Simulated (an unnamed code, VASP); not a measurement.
**TiO2: VASP beside the unnamed code**

```
Ti O
1.0
     4.63990    0.00000    0.00000
     0.00000    4.63989    0.00000
     0.00000    0.00000    3.00652
Ti O
2 4
Cartesian
  0.0000 0.0000 1.5033
  2.3200 2.3199 0.0000
  1.4182 1.4182 1.5033
  3.2217 3.2217 1.5033
  0.9017 3.7381 0.0000
  3.7382 0.9018 0.0000
```

Alike in both runs: functional PBE; k mesh 6 × 6 × 10; occupations gaussian, width 0.02 eV; no spin polarisation; Hubbard terms Ti d U = 4.0 eV.

The unnamed code relaxed the structure, and its values are those at the end. VASP's run is a single point on that final structure, the one shown.

|  | VASP | unnamed code |
| --- | --- | --- |
| version | VASP 6.6.1 | unnamed code |
| potentials or method | VASP PAW PBE potentials, release 64 (Ti_sv, O), cutoff 520 eV | scalar-relativistic, plane waves, PAW |
| valence electrons in the cell | 48 | 48 |

```csv
,VASP,unnamed code,unnamed code less VASP
gap on the k mesh at the Fermi level (eV),2.31,2.26,-0.047
least direct gap on the mesh (eV),2.31,2.30,-0.012
pressure (GPa),4.0,0.0,-4.01
rms of the force components (eV/Å),0.070,0.000,-0.0696
```

The programs project onto different local orbitals, so the same U acts differently, and such runs can settle in different states.

Time and hardware:

|  | VASP | unnamed code |
| --- | --- | --- |
| wall time | not given | 92 s |
| run on | 1 core | 1 thread |
| processor | Intel Xeon Platinum 8375C (Ice Lake) | Arm Neoverse V2 |
| launch command | `mpirun -np 1 vasp_std > vasp.out` | `dft run input.yaml --threads 1 --pin off --max-ram 2560MiB --backend cpu --events-out ev --progress --plain --runs-dir out` |

Each time is that of a single run on a shared host, so it is rough. The unnamed code's time covers its whole relaxation, of 8 steps. The unnamed code was a development build. These times show the scale of the cost.
